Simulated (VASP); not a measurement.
# P (Im-3m) in VASP: further runs

Runs on P. Level: PBEsol+D3(BJ). Tasks: relaxation of cell and atoms, single point.

Everything below comes from runs of VASP 6.6.1. Logs are shortened: lines on timing, memory, paths and dates and some standing lists are left out, and cuts for length are marked.

## (1) The cell of the first run

It takes space group Im-3m (No. 229, cubic). Conventional cell: a = 2.473 Å, b = 2.473 Å, c = 2.473 Å, α = 90.00°, β = 90.00°, γ = 90.00°. P (site symmetry m-3m) has 14 P at 2.14 to 2.47 Å within 2.8 Å.

This isn't the form of P at room conditions, which is orthorhombic.

## (2) Relaxation of cell and atoms, PBEsol+D3(BJ), target pressure 120 GPa, at which the enthalpy is minimised

Input file INCAR:

```
PREC = Accurate
ENCUT = 500
EDIFF = 1E-7
ISMEAR = 0
SIGMA = 0.1
LREAL = False
LASPH = True
NELM = 120
ALGO = Normal
ISIF = 3
LWAVE = False
LCHARG = False
GGA = PS
IVDW = 12
IBRION = 2
NSW = 70
EDIFFG = -0.004
PSTRESS = 1200.0
GGA_COMPAT = False
NELMIN = 4
```

Input file KPOINTS:

```
regular mesh
0
Gamma
  24 24 24
```

Input file POSCAR:

```
P
1.0
   -1.2364158524      1.2364158524      1.2364158524
    1.2364158524     -1.2364158524      1.2364158524
    1.2364158524      1.2364158524     -1.2364158524
P
1
Direct
    0.0000000000      0.0000000000      0.0000000000
```

Potentials or basis: VASP PAW PBE potentials, release 64 (P).

The run is started by

```sh
$ cat potpaw_PBE.64/P/POTCAR > POTCAR
$ mpirun -np 1 vasp_std > vasp.out
```

OUTCAR:

```text
PREC = Accurate
   ENCUT = 500
   EDIFF = 1E-7
   ISMEAR = 0
   LREAL = False
   LASPH = True
   NELM = 120
   ISIF = 3
   GGA = PS
   IVDW = 12
   IBRION = 2
   NSW = 70
   EDIFFG = -0.004
   PSTRESS = 1200.0
   NELMIN = 4
 IVDW          = 12

 ion  position               nearest neighbor table
   1  0.000  0.000  0.000-

  LATTYP: Found a body centered cubic cell.
 ALAT       =     2.4728317048

  Lattice vectors:

 A1 = (  -1.2364158524,   1.2364158524,   1.2364158524)
 A2 = (   1.2364158524,  -1.2364158524,   1.2364158524)
 A3 = (   1.2364158524,   1.2364158524,  -1.2364158524)

Analysis of symmetry for initial positions (statically):
=====================================================================
 Subroutine PRICEL returns:
 Original cell was already a primitive cell.

 Routine SETGRP: Setting up the symmetry group for a
 body centered cubic supercell.

 Subroutine GETGRP returns: Found 48 space group operations
 (whereof 48 operations were pure point group operations)
 out of a pool of 48 trial point group operations.

The static configuration has the point symmetry O_h .

Analysis of symmetry for dynamics (positions and initial velocities):
=====================================================================
 Subroutine PRICEL returns:
 Original cell was already a primitive cell.

 Routine SETGRP: Setting up the symmetry group for a
 body centered cubic supercell.

 Subroutine GETGRP returns: Found 48 space group operations
 (whereof 48 operations were pure point group operations)
 out of a pool of 48 trial point group operations.

The dynamic configuration has the point symmetry O_h .

 Subroutine INISYM returns: Found 48 space group operations
 (whereof 48 operations are pure point group operations),
 and found     1 'primitive' translations

----------------------------------------------------------------------------------------

                                     Primitive cell

  volume of cell :       7.5606

  direct lattice vectors                    reciprocal lattice vectors
    -1.236415852  1.236415852  1.236415852     0.000000000  0.404394686  0.404394686
     1.236415852 -1.236415852  1.236415852     0.404394686  0.000000000  0.404394686
     1.236415852  1.236415852 -1.236415852     0.404394686  0.404394686  0.000000000

  length of vectors
     2.141535076  2.141535076  2.141535076     0.571900449  0.571900449  0.571900449

  position of ions in fractional coordinates (direct lattice)
     0.000000000  0.000000000  0.000000000

  ion indices of the primitive-cell ions
   primitive index   ion index
                 1           1

----------------------------------------------------------------------------------------

 KPOINTS: regular mesh

Automatic generation of k-mesh.
 Grid dimensions read from file:
 generate k-points for:   24   24   24

 Generating k-lattice:

  Cartesian coordinates                     Fractional coordinates (reciprocal lattice)
     0.000000000  0.016849779  0.016849779     0.041666667  0.000000000  0.000000000
     0.016849779  0.000000000  0.016849779     0.000000000  0.041666667  0.000000000
     0.016849779  0.016849779  0.000000000     0.000000000  0.000000000  0.041666667

  Length of vectors
     0.023829185  0.023829185  0.023829185

  Shift w.r.t. Gamma in fractional coordinates (k-lattice)
     0.000000000  0.000000000  0.000000000

 Subroutine IBZKPT returns following result:
 ===========================================

 Found    413 irreducible k-points:

 Following reciprocal coordinates:
            Coordinates               Weight
  0.000000  0.000000  0.000000      1.000000
  0.041667  0.000000  0.000000     12.000000
  0.083333  0.000000  0.000000     12.000000
  0.125000  0.000000  0.000000     12.000000
  0.166667  0.000000  0.000000     12.000000
  0.208333  0.000000  0.000000     12.000000
[... 16 lines left out ...]
  0.416667  0.041667  0.000000     48.000000
  0.458333  0.041667 -0.000000     48.000000
 [... further k-points ...]
   k-points           NKPTS =    413   k-points in BZ     NKDIM =    413   number of bands    NBANDS=      6
   number of dos      NEDOS =    301   number of ions     NIONS =      1
   total plane-waves  NPLWV =   4096
   dimension x,y,z NGX =    16 NGY =   16 NGZ =   16
   dimension x,y,z NGXF=    32 NGYF=   32 NGZF=   32
   ions per type =               1
   NGX,Y,Z   is equivalent  to a cutoff of  12.42, 12.42, 12.42 a.u.
   NGXF,Y,Z  is equivalent  to a cutoff of  24.84, 24.84, 24.84 a.u.
 SYSTEM =  unknown system
   PREC   = accura    normal or accurate (medium, high low for compatibility)
   ISTART =      0    job   : 0-new  1-cont  2-samecut
   ICHARG =      2    charge: 1-file 2-atom 10-const
   ISPIN  =      1    spin polarized calculation?
   LNONCOLLINEAR =      F non collinear calculations
   LSORBIT =      F    spin-orbit coupling
   LASPH  =      T    aspherical Exc in radial PAW
   ENCUT  =  500.0 eV  36.75 Ry    6.06 a.u.   3.90  3.90  3.90*2*pi/ulx,y,z
   NELM   =    120;   NELMIN=  4; NELMDL= -5     # of ELM steps
   EDIFF  = 0.1E-06   stopping-criterion for ELM
   LREAL  =      F    real-space projection
   EDIFFG = -.4E-02   stopping-criterion for IOM
   NSW    =     70    number of steps for IOM
   IBRION =      2    ionic relax: 0-MD 1-quasi-New 2-CG
   NFREE  =      1    steps in history (QN), initial steepest desc. (CG)
   ISIF   =      3    stress and relaxation
   ISYM   =      2    0-nonsym 1-usesym 2-fastsym
   POTIM  = 0.5000    time-step for ionic-motion
   TEBEG  =    0.0;   TEEND  =   0.0 temperature during run
   PSTRESS= 1200.0 pullay stress
   NELECT =       5.0000    total number of electrons
   NUPDOWN=      -1.0000    fix difference up-down
   EMIN   =  10.00;   EMAX   =-10.00  energy-range for DOS
   EFERMI =   0.00;   METHOD = LEGACY
   ISMEAR =     0;   SIGMA  =   0.10  broadening in eV -4-tet -1-fermi 0-gaus
   EFERMI_NEDOS =   21; number of points for ismear=-14 and -15
   IALGO  =     38    algorithm
   IMIX   =      4    mixing-type and parameters
     AMIX     =   0.40;   BMIX     =  1.00
     AMIX_MAG =   1.60;   BMIX_MAG =  1.00
  volume/ion in A,a.u.               =       7.56        51.02
  Fermi-wavevector in a.u.,A,eV,Ry     =   1.426309  2.695333 27.679110  2.034357
  Thomas-Fermi vector in A             =   2.546600
   LORBIT       =      0    0 simple, 1 ext, 2 COOP (PROOUT), +10 PAW based schemes
   GGA     = PS    functional components
   LHFCALC =     F    Hartree Fock is set to
   AEXX    =    0.0000 exact exchange contribution
   IVDW    =    12    specifies the selected vdW correction
   LEPSILON=     F    determine dielectric tensor
   LRPA    =     F    only Hartree local field effects (RPA)
 conjugate gradient relaxation of ions
 non-spin polarized calculation
 Gauss-broadening in eV      SIGMA  =   0.10
  energy-cutoff  :      500.00
  volume of cell :        7.56
 maximum number of plane-waves:       202
   NGX =  7   NGY =  7   NGZ =  7

--------------------------------------- Ionic step        1  -------------------------------------------

 number of electron       5.0000000 magnetization

 Free energy of the ion-electron system (eV)
  ---------------------------------------------------
  ext. energy  EPLUGINS =         0.00000000
  ---------------------------------------------------
  free energy    TOTEN  =        -2.74446365 eV

  energy without entropy =       -2.74303356  energy(sigma->0) =       -2.74374860

------------------------ aborting loop because EDIFF is reached ----------------------------------------

 Edisp (eV)   -0.75903

 E8    (eV) :    -0.4514

  FORCE on cell =-STRESS in cart. coord.  units (eV):
  Direction    XX          YY          ZZ          XY          YZ          ZX
  --------------------------------------------------------------------------------------
  -------------------------------------------------------------------------------------
  Total       9.41928     9.41928     9.41928    -0.00000    -0.00000     0.00000
  in kB    1996.06381  1996.06381  1996.06381    -0.00000    -0.00000     0.00000
  external pressure =      796.06 kB  Pullay stress =     1200.00 kB
[... 98 lines left out ...]
  FREE ENERGIE OF THE ION-ELECTRON SYSTEM (eV)
  ---------------------------------------------------
  free  energy   TOTEN  =        -4.6005646990 eV

  energy  without entropy=       -4.5988812613  energy(sigma->0) =       -4.59972298

  enthalpy is  TOTEN    =         1.9398211251 eV   P V=        6.5403858241

[... ionic steps 4 to 18 ...]

--------------------------------------- Ionic step       19  -------------------------------------------

 number of electron       5.0000002 magnetization

------------------------ aborting loop because EDIFF is reached ----------------------------------------

 Edisp (eV)   -0.67086

 E8    (eV) :    -0.3991
[... 71 lines left out ...]
  enthalpy is  TOTEN    =         1.9335317841 eV   P V=        6.4048209489

--------------------------------------- Ionic step       21  -------------------------------------------

 number of electron       5.0000002 magnetization

 Free energy of the ion-electron system (eV)
  ---------------------------------------------------
  ext. energy  EPLUGINS =         0.00000000
  ---------------------------------------------------
  free energy    TOTEN  =        -3.79925531 eV

  energy without entropy =       -3.79753383  energy(sigma->0) =       -3.79839457

 E-fermi :  19.0913     XC(G=0): -13.9455

 val. band max:       19.0823943762   @ k =   0.2917   0.2917   0.0833
 cond. band min:      19.0995825017   @ k =  -0.2500   0.2500   0.0417
 fundamental gap:      0.0171881255
 Fermi energy:        19.0913346938

 k-point     1 :       0.0000    0.0000    0.0000
  band No.  band energies     occupation
      1      -4.0300      2.00000
      2      32.5781      0.00000
      3      32.5781      0.00000
      4      32.8452      0.00000
      5      32.8452      0.00000
      6      32.8452      0.00000

 k-point     2 :       0.0417    0.0000    0.0000
  band No.  band energies     occupation
      1      -3.9551      2.00000
      2      30.9864      0.00000
      3      31.2785      0.00000
      4      32.3153      0.00000
      5      32.6996      0.00000
      6      34.0045      0.00000
[... 190 lines left out ...]
 k-point    24 :       0.4583    0.0417   -0.0000
  band No.  band energies     occupation
      1       5.6874      2.00000
      2       7.4922      2.00000
      3      23.1692      0.00000
      4      25.0560      0.00000
      5      28.2862      0.00000
      6      30.7287      0.00000

 [... further k-points ...]

------------------------ aborting loop because EDIFF is reached ----------------------------------------

 Edisp (eV)   -0.67076

 E8    (eV) :    -0.3990

  FORCE on cell =-STRESS in cart. coord.  units (eV):
  Direction    XX          YY          ZZ          XY          YZ          ZX
  --------------------------------------------------------------------------------------
  -------------------------------------------------------------------------------------
  Total       6.40349     6.40349     6.40349     0.00000     0.00000    -0.00000
  in kB    1199.98884  1199.98884  1199.98884     0.00000     0.00000    -0.00000
  external pressure =       -0.01 kB  Pullay stress =     1200.00 kB
[... 16 lines left out ...]
  FREE ENERGIE OF THE ION-ELECTRON SYSTEM (eV)
  ---------------------------------------------------
  free  energy   TOTEN  =        -4.4700151569 eV

  energy  without entropy=       -4.4682936725  energy(sigma->0) =       -4.46915441

  enthalpy is  TOTEN    =         1.9335311735 eV   P V=        6.4035463304

 reached required accuracy - stopping structural energy minimisation
```

Wall time 66 s (1 thread of Intel Xeon 8481C, shared host); peak memory 0.13 GiB.

Results:

| Property | Result |
| --- | --- |
| Free energy | -4.4700 eV |
| Relaxed volume | 8.55 Å³/atom |
| Relaxed cell | a = 2.231 Å, b = 2.231 Å, c = 2.231 Å, α = 109.47°, β = 109.47°, γ = 109.47° |
| Space group after relaxing (to 0.1 Å) | Im-3m (No. 229) |
| Energy change on relaxing (the run minimises the enthalpy) | -966.5 meV/atom |
| Ionic steps | 21 |
| Pressure after relaxing | 120.0 GPa |
| Band gap on the k mesh | zero (an odd number of electrons rules out a gap without spin polarisation) |
| Dispersion energy per atom | -0.671 eV |

The path:
| step | energy change (eV) | largest force (eV/Å) | pressure (GPa) | volume (Å³) |
| --- | --- | --- | --- | --- |
| 1 | 0.0000 | 0.0000 | 199.61 | 7.56 |
| 2 | -2.1308 | 0.0000 | 6.03 | 12.46 |
| 3 | -1.0971 | 0.0000 | 109.14 | 8.73 |
| 4 | -0.9788 | 0.0000 | 118.98 | 8.57 |
| 5 | -0.9632 | 0.0000 | 120.28 | 8.55 |
| 6 | -0.9632 | 0.0000 | 120.27 | 8.55 |
| 7 | -0.9634 | 0.0000 | 120.26 | 8.55 |
| 8 | -0.9634 | 0.0000 | 120.26 | 8.55 |
| 9 | -0.9634 | 0.0000 | 120.26 | 8.55 |
| 10 | -0.9634 | 0.0000 | 120.26 | 8.55 |
| 11 | -0.9634 | 0.0000 | 120.26 | 8.55 |
| 12 | -0.9634 | 0.0000 | 120.26 | 8.55 |
| 13 | -0.9634 | 0.0000 | 120.26 | 8.55 |
| 14 | -0.9634 | 0.0000 | 120.26 | 8.55 |
| 15 | -0.9635 | 0.0000 | 120.25 | 8.55 |
| 16 | -0.9636 | 0.0000 | 120.24 | 8.55 |
| 17 | -0.9639 | 0.0000 | 120.22 | 8.55 |
| 18 | -0.9645 | 0.0000 | 120.17 | 8.55 |
| 19 | -0.9656 | 0.0000 | 120.08 | 8.55 |
| 20 | -0.9678 | 0.0000 | 119.89 | 8.55 |
| 21 | -0.9665 | 0.0000 | 120.00 | 8.55 |

Final structure:
```yaml
crystal:
  lattice:
    - [-1.28814, 1.28814, 1.28814]
    - [1.28814, -1.28814, 1.28814]
    - [1.28814, 1.28814, -1.28814]
  atoms:
    - { symbol: P, position: [0.00000, 0.00000, 0.00000] }
```

Caveat: the cell is relaxed towards a set pressure, so the run minimises the enthalpy, not the energy; the PAW data sets were made with another functional, which shifts forces and pressure a little; an odd number of electrons without spin polarisation forces a metal; a magnetic or distorted state may lie lower.

## (3) Single point, PBEsol+D3(BJ)

This run uses another cell than the first one, of 6.25 Å³/atom.

Input file INCAR:

```
PREC = Accurate
ENCUT = 500
EDIFF = 1E-6
ISMEAR = 0
SIGMA = 0.1
LREAL = F
LASPH = T
NELM = 120
ALGO = Normal
ISIF = 2
LWAVE = F
LCHARG = T
GGA = PS
IVDW = 12
LELF = T
LVHAR = T
NBANDS = 8
GGA_COMPAT = F
```

Input file KPOINTS:

```
Automatic mesh
0
Gamma
  24 24 24
```

Input file POSCAR:

```
P
1.0
   -1.1601262507      1.1601262507      1.1601262507
    1.1601262507     -1.1601262507      1.1601262507
    1.1601262507      1.1601262507     -1.1601262507
P
1
Direct
    0.0000000000      0.0000000000      0.0000000000
```

Potentials or basis: VASP PAW PBE potentials, release 64 (P).

The run is started by

```sh
$ cat potpaw_PBE.64/P/POTCAR > POTCAR
$ mpirun -np 1 vasp_std > vasp.out
```

Wall time 19 s (1 thread of Intel Xeon 8481C, shared host); peak memory 0.13 GiB.

It converged, with:

* Free energy: -1.1491 eV
* Pressure: 397.7 GPa
* Band gap on the k mesh: zero (an odd number of electrons rules out a gap without spin polarisation)
* Dispersion energy per atom: -0.920 eV

Levels at points of the mesh, in eV from the Fermi level:
| k point | band 1 | band 2 | band 3 | band 4 | band 5 | band 6 | band 7 | band 8 |
| --- | --- | --- | --- | --- | --- | --- | --- | --- |
| (0.00, 0.00, 0.00) | -28.09 | 14.98 | 14.98 | 14.98 | 20.42 | 20.42 | 20.42 | 21.56 |
| (0.50, 0.00, 0.00) | -16.32 | -14.23 | 5.91 | 7.54 | 10.94 | 14.19 | 29.41 | 33.11 |
| (0.50, 0.50, 0.50) | -4.56 | -4.56 | -4.56 | -3.54 | -3.54 | 6.93 | 38.13 | 38.13 |

Caveat: the cell stands under pressure; the PAW data sets were made with another functional, which shifts forces and pressure a little; an odd number of electrons without spin polarisation forces a metal; a magnetic or distorted state may lie lower.

The gap in the log of VASP goes by the Fermi energy; the results here count the filled bands.